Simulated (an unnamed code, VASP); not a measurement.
MgS: VASP beside the unnamed code

```xyz
4
Lattice="4.0287 0.0000 0.0000 -2.0143 3.4889 0.0000 0.0000 0.0000 6.4542" Properties=species:S:1:pos:R:3 pbc="T T T"
Mg    2.0143    1.1630    3.2085
Mg    0.0000    2.3260    6.4356
S     0.0000    2.3260    2.4389
S     2.0143    1.1630    5.6660
```

Alike in both runs: task single point; functional r2SCAN; k mesh 12 × 12 × 4; no spin polarisation.

|  | VASP | unnamed code |
| --- | --- | --- |
| version | VASP 6.6.1 | unnamed code |
| potentials or method | VASP PAW PBE potentials, release 64 (Mg, S) | plane waves, PAW |
| plane-wave cutoff (eV) | 520 | 500 |
| occupations | gaussian, width 0.01 eV | fixed |
| valence electrons in the cell | 16 | 32 |

```csv
,VASP,unnamed code,unnamed code less VASP
gap on the k mesh at the Fermi level (eV),4.13,4.15,+0.013
pressure (GPa),-0.3,0.0,+0.29
```

VASP's potentials were made for PBE, not for r2SCAN. VASP's potentials hold 16 valence electrons a cell and the unnamed code's 32, so a difference there can come from the potentials and not from the codes.

How long it took:

- unnamed code: 2.8 s of wall time on 4 threads of an Intel Xeon 6975P-C (Granite Rapids), started by `dft run input.yaml --threads 4 --pin off --max-ram 4608MiB --backend cpu --events-out ev --progress --plain --runs-dir out`.

Each run was timed once on a host shared with other jobs, which can slow it. A time includes anything else that the run computed. The unnamed code was a development build. These times show the scale of the cost.
